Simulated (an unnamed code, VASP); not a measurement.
## LaTeBr in VASP and in the unnamed code

```
CELL_PARAMETERS angstrom
4.49983 0.00000 0.00000
-2.24992 3.89697 0.00000
0.00000 0.00000 32.00000
ATOMIC_POSITIONS crystal
La 0.00000 0.00000 0.50115
Te 0.33333 0.66667 0.55881
Br 0.33333 0.66667 0.44004
```

Change from the starting cell: biaxial strain +0.040, atoms relaxed.

Alike in both runs: task relaxation of the atoms; functional PBE; dispersion D3(BJ); k mesh 9 × 9 × 1; occupations gaussian, width 0.02 eV; no spin polarisation.

|  | VASP | unnamed code |
| --- | --- | --- |
| version | VASP 6.6.1 | unnamed code |
| potentials or method | VASP PAW PBE potentials, release 64 (La, Te, Br) | scalar-relativistic, plane waves, PAW |
| plane-wave cutoff (eV) | 450 | 420 |
| valence electrons in the cell | 24 | 34 |

```tsv
	VASP	unnamed code	unnamed code less VASP
gap on the k mesh at the Fermi level, each at its own relaxed structure (eV)	1.91	1.91	+0.001
```

VASP's potentials hold 24 valence electrons a cell and the unnamed code's 34, so a difference there can come from the potentials and not from the codes. The unnamed code's warnings: stress scf threshold loose, xc potential rough in thin density.

Neither program's run includes spin-orbit coupling.

How long it took:

- unnamed code: 36 s of wall time on 2 threads of an Arm Neoverse V2, started by `dft run input.yaml --threads 2 --pin off --max-ram 5632MiB --backend cpu --events-out ev --progress --plain --runs-dir out`.

Each run was timed once on a host shared with other jobs, which can slow it. The unnamed code's time covers its whole relaxation, of 4 steps. The unnamed code was a development build.
